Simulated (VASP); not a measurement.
# Al7N (C2/m) in VASP: single point with PBE

Aim: the single point of Al7N with PBE.

Everything below comes from runs of VASP 6.6.1. Logs are shortened: lines on timing, memory, paths and dates and some standing lists are left out, and cuts for length are marked.

## Step 1: The cell of the first run

Symmetry: C2/m, No. 12, monoclinic system. Conventional cell: a = 8.675 Å, b = 7.948 Å, c = 5.104 Å, α = 90.00°, β = 121.69°, γ = 90.00°. Al (site symmetry 1) has 1 N at 1.98 Å and 8 Al at 2.65 to 3.06 Å within 3.1 Å. Within 4.0 Å of Al (site symmetry 2/m) lie 14 Al at 2.70 to 3.92 Å and 2 N at 3.70 Å. Al (site symmetry 2) has 8 Al at 2.55 to 2.97 Å and 2 N at 2.85 Å within 3.4 Å. N (site symmetry 2/m) has 4 Al at 1.98 Å within 2.6 Å.

The cell was generated, and may not be a known phase.

## Step 2: Single point, PBE

INCAR

```
PREC = Accurate ; ENCUT = 600
EDIFF = 1E-6 ; ISMEAR = 0
SIGMA = 0.2 ; LREAL = F
LASPH = T ; NELM = 120
ALGO = Normal ; ISIF = 2
LWAVE = F ; LCHARG = F
GGA = PE ; NBANDS = 23
GGA_COMPAT = F
```

KPOINTS

```
Automatic mesh
0
Gamma
  3 3 4
```

POSCAR

```
Al7N
1.0
    4.6429914147     -3.9740274140      0.2214075230
    4.6429914147      3.9740274140      0.2214075230
   -3.2922127637      0.0000000000      3.9003854271
Al N
7 1
Direct
    0.8653025822      0.5098697068      0.6937062218
    0.4901302932      0.1346974178      0.3062937782
    0.1346974178      0.4901302932      0.3062937782
    0.5098697068      0.8653025822      0.6937062218
    0.0000000000      0.0000000000      0.0000000000
    0.6601975085      0.3398024915      0.0000000000
    0.3398024915      0.6601975085      0.0000000000
    0.5000000000      0.5000000000      0.5000000000
```

Potentials or basis: VASP PAW PBE potentials, release 64 (Al, N).

Run with:

```console
$ cat potpaw_PBE.64/Al/POTCAR potpaw_PBE.64/N/POTCAR > POTCAR
$ mpirun -np 1 vasp_std > vasp.out
```

OUTCAR:

```text
PREC = Accurate
   ENCUT = 600
   EDIFF = 1E-6
   ISMEAR = 0
   LREAL = F
   LASPH = T
   NELM = 120
   ISIF = 2
   GGA = PE

 ion  position               nearest neighbor table
   1  0.865  0.510  0.694-   8 1.98   7 2.65   5 2.71   2 2.77   4 2.82   3 2.83   6 2.84   6 2.97
                             3 3.06
   2  0.490  0.135  0.306-   8 1.98   7 2.65   5 2.71   1 2.77   3 2.82   4 2.83   6 2.84   6 2.97
                             4 3.06
   3  0.135  0.490  0.306-   8 1.98   6 2.65   5 2.71   4 2.77   2 2.82   1 2.83   7 2.84   7 2.97
                             1 3.06
   4  0.510  0.865  0.694-   8 1.98   6 2.65   5 2.71   3 2.77   1 2.82   2 2.83   7 2.84   7 2.97
                             2 3.06
   5  0.000  0.000  0.000-   6 2.70   7 2.70   3 2.71   4 2.71   1 2.71   2 2.71
   6  0.660  0.340  0.000-   7 2.55   4 2.65   3 2.65   5 2.70   1 2.84   2 2.84   2 2.97   1 2.97

   7  0.340  0.660  0.000-   6 2.55   2 2.65   1 2.65   5 2.70   4 2.84   3 2.84   4 2.97   3 2.97

   8  0.500  0.500  0.500-   1 1.98   2 1.98   3 1.98   4 1.98

  Warning from LATTYP: Got some problem with cell dimensions!
  Tried to take original basis but could not verify dimensions!
  LATTYP: Found a base centered monoclinic cell.
 ALAT       =     8.6749709135
 B/A-ratio  =     0.9162053576
 C/A-ratio  =     0.5883689805
 COS(beta)  =    -0.5252987322

  Lattice vectors:

 A1 = (  -1.3507786510,   3.9740274140,  -4.1217929501)
 A2 = (  -1.3507786510,  -3.9740274140,  -4.1217929501)
 A3 = (  -3.2922127637,   0.0000000000,   3.9003854271)

Analysis of symmetry for initial positions (statically):
=====================================================================
 Subroutine PRICEL returns:
 Original cell was already a primitive cell.

 Routine SETGRP: Setting up the symmetry group for a
 base centered monoclinic supercell.

 Subroutine GETGRP returns: Found  4 space group operations
 (whereof  4 operations were pure point group operations)
 out of a pool of  4 trial point group operations.

The static configuration has the point symmetry C_2h.

Analysis of symmetry for dynamics (positions and initial velocities):
=====================================================================
 Subroutine PRICEL returns:
 Original cell was already a primitive cell.

 Routine SETGRP: Setting up the symmetry group for a
 base centered monoclinic supercell.

 Subroutine GETGRP returns: Found  4 space group operations
 (whereof  4 operations were pure point group operations)
 out of a pool of  4 trial point group operations.

The dynamic configuration has the point symmetry C_2h.

 Subroutine INISYM returns: Found  4 space group operations
[... 107 lines left out ...]
   TEBEG  =    0.0;   TEEND  =   0.0 temperature during run
   PSTRESS=    0.0 pullay stress
   NELECT =      26.0000    total number of electrons
   NUPDOWN=      -1.0000    fix difference up-down
   EMIN   =  10.00;   EMAX   =-10.00  energy-range for DOS
   EFERMI =   0.00;   METHOD = LEGACY
   ISMEAR =     0;   SIGMA  =   0.20  broadening in eV -4-tet -1-fermi 0-gaus
   EFERMI_NEDOS =   21; number of points for ismear=-14 and -15
   IALGO  =     38    algorithm
   IMIX   =      4    mixing-type and parameters
     AMIX     =   0.40;   BMIX     =  1.00
     AMIX_MAG =   1.60;   BMIX_MAG =  1.00
  volume/ion in A,a.u.               =      18.72       126.30
  Fermi-wavevector in a.u.,A,eV,Ry     =   0.913337  1.725957 11.349775  0.834185
  Thomas-Fermi vector in A             =   2.037837
   LORBIT       =      0    0 simple, 1 ext, 2 COOP (PROOUT), +10 PAW based schemes
   GGA     = PE    functional components
   LHFCALC =     F    Hartree Fock is set to
   AEXX    =    0.0000 exact exchange contribution
   IVDW    =     0    specifies the selected vdW correction
   LEPSILON=     F    determine dielectric tensor
   LRPA    =     F    only Hartree local field effects (RPA)
 non-spin polarized calculation
 Gauss-broadening in eV      SIGMA  =   0.20
  energy-cutoff  :      600.00
  volume of cell :      149.73
 maximum number of plane-waves:      5010
 NGX is ok and might be reduce to    50

 number of electron      26.0000000 magnetization

 Free energy of the ion-electron system (eV)
  ---------------------------------------------------
  ext. energy  EPLUGINS =         0.00000000
  ---------------------------------------------------
  free energy    TOTEN  =       -32.71245672 eV

  energy without entropy =      -32.68614453  energy(sigma->0) =      -32.69930063

 E-fermi :   5.6819     XC(G=0):  -9.3239

 val. band max:        5.6514186941   @ k =   0.0000   0.0000   0.0000
 cond. band min:       5.6974882038   @ k =   0.0000   0.0000   0.2500
 fundamental gap:      0.0460695097
 Fermi energy:         5.6819249018

 k-point     1 :       0.0000    0.0000    0.0000
  band No.  band energies     occupation
      1     -10.0334      2.00000
      2      -3.0090      2.00000
      3      -1.5228      2.00000
      4      -1.1088      2.00000
      5       0.2984      2.00000
      6       0.8703      2.00000
[... 353 lines left out ...]
     22      10.4372      0.00000
     23      11.0029      0.00000

------------------------ aborting loop because EDIFF is reached ----------------------------------------

  FORCE on cell =-STRESS in cart. coord.  units (eV):
  Direction    XX          YY          ZZ          XY          YZ          ZX
  --------------------------------------------------------------------------------------
  -------------------------------------------------------------------------------------
  Total       -0.0574548     -0.0464936     -0.0836712      0.0000000      0.0000000      0.0464974
  in kB       -0.6147982     -0.4975077     -0.8953282      0.0000000      0.0000000      0.4975482
  external PRESSURE =      -0.6692114 kB  Pullay stress =       0.0000000 kB

 VOLUME and BASIS-vectors are now :
 -----------------------------------------------------------------------------
  energy-cutoff  :      600.00
  volume of cell :      149.73
      direct lattice vectors                 reciprocal lattice vectors
     4.642991415 -3.974027414  0.221407523     0.103522333 -0.125816948  0.087380479
     4.642991415  3.974027414  0.221407523     0.103522333  0.125816948  0.087380479
    -3.292212764  0.000000000  3.900385427    -0.011753004  0.000000000  0.246464517

 POSITION                                       TOTAL-FORCE (eV/Angst)
 -----------------------------------------------------------------------------------
      4.10108     -1.41250      3.01020         0.009969      0.005144     -0.000574
      1.89269     -1.41250      1.33301        -0.009969      0.005144      0.000574
      1.89269      1.41250      1.33301        -0.009969     -0.005144      0.000574
      4.10108      1.41250      3.01020         0.009969     -0.005144     -0.000574
      0.00000      0.00000      0.00000         0.000000      0.000000     -0.000000
      4.64299     -1.27326      0.22141         0.000000      0.013495     -0.000000
      4.64299      1.27326      0.22141         0.000000     -0.013495      0.000000
      2.99689      0.00000      2.17160         0.000000      0.000000     -0.000000
 -----------------------------------------------------------------------------------
    total drift:                                0.000000     -0.000000     -0.000000

  FREE ENERGIE OF THE ION-ELECTRON SYSTEM (eV)
  ---------------------------------------------------
  free  energy   TOTEN  =       -32.7124567218 eV

  energy  without entropy=      -32.6861445320  energy(sigma->0) =      -32.69930063
```

OSZICAR:

```text
N       E                     dE             d eps       ncg     rms          rms(c)
DAV:   1     0.587902866768E+02    0.58790E+02   -0.10147E+04   644   0.999E+02
DAV:   2    -0.264417841737E+02   -0.85232E+02   -0.79788E+02   811   0.150E+02
DAV:   3    -0.355042210687E+02   -0.90624E+01   -0.89075E+01   841   0.463E+01
DAV:   4    -0.356944981299E+02   -0.19028E+00   -0.19019E+00   763   0.775E+00
DAV:   5    -0.356981427275E+02   -0.36446E-02   -0.36445E-02   834   0.113E+00    0.979E+00
DAV:   6    -0.328342783905E+02    0.28639E+01   -0.14133E+01   934   0.258E+01    0.453E+00
DAV:   7    -0.327667846555E+02    0.67494E-01   -0.26878E+00   651   0.985E+00    0.272E+00
DAV:   8    -0.327457152109E+02    0.21069E-01   -0.83395E-01   808   0.464E+00    0.109E+00
DAV:   9    -0.327089382633E+02    0.36777E-01   -0.11599E-01   969   0.237E+00    0.291E-01
DAV:  10    -0.327123983259E+02   -0.34601E-02   -0.39805E-02   714   0.960E-01    0.169E-01
DAV:  11    -0.327124320280E+02   -0.33702E-04   -0.19918E-03   883   0.239E-01    0.684E-02
DAV:  12    -0.327124632938E+02   -0.31266E-04   -0.31413E-04   831   0.119E-01    0.256E-02
DAV:  13    -0.327124559709E+02    0.73228E-05   -0.64699E-05   861   0.580E-02    0.833E-03
DAV:  14    -0.327124564886E+02   -0.51765E-06   -0.17989E-05   742   0.256E-02    0.505E-03
DAV:  15    -0.327124567218E+02   -0.23316E-06   -0.37838E-06   728   0.100E-02
   1 F= -.32712457E+02 E0= -.32699301E+02  d E =-.263122E-01
```

Run time: 91 s. Hardware: 1 thread of AMD EPYC (Zen 3), shared host; peak memory 0.28 GiB.

Results:

- Free energy: -32.7125 eV
- Pressure: -0.1 GPa
- Largest force: 0.013 eV/Å
- Band gap on the k mesh: zero (bands 13 and 14 overlap by 1.19 eV)

Forces in eV/Å, atoms in the order of the input:
```
Al   0.010  0.005 -0.001
Al  -0.010  0.005  0.001
Al  -0.010 -0.005  0.001
Al   0.010 -0.005 -0.001
Al   0.000  0.000  0.000
Al   0.000  0.013  0.000
Al   0.000 -0.013  0.000
N    0.000  0.000  0.000
```

Levels at points of the mesh, in eV from the Fermi level:
| k point | band 9 | band 10 | band 11 | band 12 | band 13 | band 14 | band 15 | band 16 | band 17 | band 18 |
| --- | --- | --- | --- | --- | --- | --- | --- | --- | --- | --- |
| (0.00, 0.00, 0.00) | -2.43 | -2.06 | -1.77 | -0.88 | -0.87 | -0.03 | 0.29 | 0.63 | 1.34 | 1.77 |
| (0.00, 0.00, 0.50) | -2.92 | -1.91 | -1.10 | -0.56 | 0.31 | 0.52 | 0.96 | 1.51 | 1.86 | 2.71 |

Caveat: the k points lie up to 0.39 Å⁻¹ apart, too coarse for converged energies and pressures of a metal.

The gap in the log of VASP goes by the Fermi energy; the results here count the filled bands.